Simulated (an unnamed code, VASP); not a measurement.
One calculation of YSi2Ir2, two programs

```
Y Si Ir
1.0
    -2.00576    2.00576    4.92181
     2.00576   -2.00576    4.92181
     2.00576    2.00576   -4.92181
Y Si Ir
1 2 2
Direct
  0.00000 0.00000 0.00000
  0.37875 0.37875 0.00000
  0.62125 0.62125 0.00000
  0.75000 0.25000 0.50000
  0.25000 0.75000 0.50000
```

Alike in both runs: functional LDA; k mesh 8 × 8 × 8; occupations gaussian, width 0.1 eV; no spin polarisation.

The unnamed code relaxed the structure, and its values are those at the end. VASP's run is a single point on that final structure, the one shown.

|  | VASP | unnamed code |
| --- | --- | --- |
| version | VASP 6.6.1 | unnamed code |
| potentials or method | VASP PAW LDA potentials, release 64 (Y_sv, Si, Ir_sv_GW) | scalar-relativistic, plane waves, PAW |
| plane-wave cutoff (eV) | 560 | 420 |
| valence electrons in the cell | 53 | 53 |

|  | VASP | unnamed code | unnamed code less VASP |
| --- | --- | --- | --- |
| gap on the k mesh at the Fermi level (eV) | none | none | - |
| pressure (GPa) | 0.1 | 0.2 | +0.05 |
| rms of the force components (eV/Å) | 0.041 | 0.017 | -0.0236 |

LDA's correlation is that of Perdew and Zunger in VASP and of Perdew and Wang (1992) in the unnamed code. A gap of «none» marks a metal or a gap that the smearing closes.

Neither program's run includes spin-orbit coupling.

Cost of the runs:

- unnamed code: 39 s of wall time on 2 threads of an Intel Xeon at 2.5 GHz (Skylake/Cascade Lake), started by `dft run input.yaml --threads 2 --pin off --max-ram 5120MiB --backend cpu --events-out ev --progress --plain --runs-dir out`.

Each run was timed once on a shared host, so it is rough. The unnamed code's time covers its whole relaxation, of 5 steps. The unnamed code was a development build.
